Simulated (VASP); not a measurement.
A run of VASP 6.6.1 is set up as follows.

The input INCAR:

```
ALGO = Normal
EDIFF = 1E-6
EDIFFG = -0.01
ENCUT = 520
GGA = CA
IBRION = 2
ISIF = 2
ISMEAR = 0
LASPH = T
LCHARG = F
LREAL = F
LWAVE = F
NELM = 80
NSW = 50
PREC = Accurate
SIGMA = 0.05
```

KPOINTS

```
k-points
0
Gamma
  6 6 2
```

The input POSCAR:

```
K3I2Br
1.0
    4.7110565424      0.0000000000      0.0000000000
   -2.3555282712      4.0798946443      0.0000000000
    0.0000000000      0.0000000000     11.1053000000
K I Br
3 2 1
Direct
    0.0000000000      0.0000000000      0.5000000000
    0.3333333333      0.6666666667      0.1500969033
    0.6666666667      0.3333333333      0.8499030967
    0.3333333333      0.6666666667      0.6750221222
    0.6666666667      0.3333333333      0.3249778778
    0.0000000000      0.0000000000      0.0000000000
```

Potentials or basis: VASP PAW LDA potentials, release 64 (K_sv, I, Br).

Command:

```bash
$ cat potpaw_LDA.64/K_sv/POTCAR potpaw_LDA.64/I/POTCAR potpaw_LDA.64/Br/POTCAR > POTCAR
$ mpirun -np 1 vasp_std > vasp.out
```

**Question.** Estimate the band gap on the k mesh.

**Answer.** 3.92 eV.

**Question.** What does it give for the energy gained by relaxing?

**Answer.** 0.1 meV/atom.

Stress tensor (GPa, compression positive):
```
0.75 0.00 0.00
0.00 0.75 0.00
0.00 0.00 1.02
```

Caveat: spin-orbit coupling is left out, which moves the levels of the heavy elements.

Time and hardware: the LDA relaxation behind this (6 atoms in its input) took 7.3 min (wall time) on one MPI rank of Intel Xeon (Emerald Rapids). The host was shared with other jobs, which can slow a run.
